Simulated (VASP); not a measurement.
A run of VASP 6.6.1 is set up as follows.

File INCAR:

```
PREC = Accurate ; ENCUT = 520
EDIFF = 1E-7 ; ISMEAR = 0
SIGMA = 0.1 ; LREAL = Auto
LASPH = True ; NELM = 100
ALGO = Normal ; ISIF = 2
LWAVE = False ; LCHARG = False
GGA = PE ; NBANDS = 117
```

Contents of KPOINTS:

```
regular mesh
0
Gamma
  2 3 3
```

File POSCAR:

```
Sc3Ge3Ru2
1.0
    7.2452340000     -1.2370800000     -1.2093180000
    0.8407140000      6.3833290000      0.6956650000
    0.7166570000     -1.4691620000      6.1215870000
Sc Ge Ru
6 6 4
Direct
    0.6906123687      0.7435455716      0.7955543780
    0.2943784126      0.7979733611      0.0372565113
    0.4136623350      0.0126091285      0.6824365280
    0.0326411190      0.5219082321      0.8077851711
    0.6865850964      0.3181213171      0.9526555531
    0.2503585954      0.5206429105      0.3584345212
    0.9296880038      0.3420830195      0.4003084908
    0.6035533931      0.7550848963      0.3961309131
    0.6254329603      0.9902006982      0.1346435766
    0.3703067137      0.1466561949      0.2947760103
    0.6370972466      0.2848497040      0.5007154515
    0.1094079626      0.0706193842      0.5116422563
    0.3892338348      0.4574244003      0.7581363031
    0.1918421472      0.2069075962      0.9943622118
    0.9419704580      0.7331663322      0.4590011828
    0.9454768574      0.9258784550      0.1115372446
```

Potentials or basis: VASP PAW PBE potentials, release 64 (Sc_sv, Ge_d, Ru_pv).

Run with:

```bash
$ cat potpaw_PBE.64/Sc_sv/POTCAR potpaw_PBE.64/Ge_d/POTCAR potpaw_PBE.64/Ru_pv/POTCAR > POTCAR
$ mpirun -np 1 vasp_std > vasp.out
```

(1) Estimate the largest force.

(2) What does it give for the pressure?

Answers

(1) 2.028 eV/Å.

(2) 5.8 GPa.

Caveat: the k points lie up to 0.42 Å⁻¹ apart.

Cost: the PBE single point behind this (16 atoms in its input) took 17 min on one MPI rank of virtual AMD Turin. The host was shared, so the time is rough.
